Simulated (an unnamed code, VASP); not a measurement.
**CoO in VASP and in the unnamed code**

```
CELL_PARAMETERS angstrom
0.00000 3.01600 0.00000
3.01600 0.00000 0.00000
3.01600 3.01600 -4.21450
ATOMIC_POSITIONS crystal
Co 0.00000 0.00000 0.00000
Co 0.00000 0.00000 0.50000
O 0.50000 0.50000 0.50000
O 0.50000 0.50000 0.00000
```

Alike in both runs: task single point; functional PBEsol; k mesh 8 × 8 × 8; occupations gaussian, width 0.05 eV; collinear spin; Hubbard terms Co d U = 7.0 eV.

```csv
,VASP,unnamed code
version,VASP 6.6.1,unnamed code
potentials or method,"VASP PAW PBE potentials, release 64 (Co, O)","scalar-relativistic, plane waves, PAW"
plane-wave cutoff (eV),600,420
valence electrons in the cell,30,46
```

```csv
,VASP,unnamed code,unnamed code less VASP
pressure (GPa),-4.3,28.5,+32.83
net moment per atom (μB),0.00,0.00,0.000
size of the moment on the site where the two differ most (μB),2.86,2.62,-0.244
```

VASP's potentials were made for PBE, not for PBEsol. Site moments also hang on the region over which each program counts them. The programs project onto different local orbitals, so the same U acts differently, and such runs can settle in different states. VASP's potentials hold 30 valence electrons a cell and the unnamed code's 46, so a difference there can come from the potentials and not from the codes. The unnamed code's warnings: filled band counts differ across k points, symmetry narrowed by occupation matrices.

Time and hardware:

|  | VASP | unnamed code |
| --- | --- | --- |
| wall time | not given | 11 s |
| run on | 1 core | 2 threads |
| processor | virtual AMD Turin | Arm Neoverse V1 |
| launch command | `mpirun -np 1 vasp_std > vasp.out` | `dft run input.yaml --threads 2 --pin off --max-ram 3072MiB --backend cpu --events-out ev --progress --plain --runs-dir out` |

Each time is that of a single run on a shared host, so it is rough. A time includes anything else that the run computed. The unnamed code was a development build. These times show the scale of the cost.
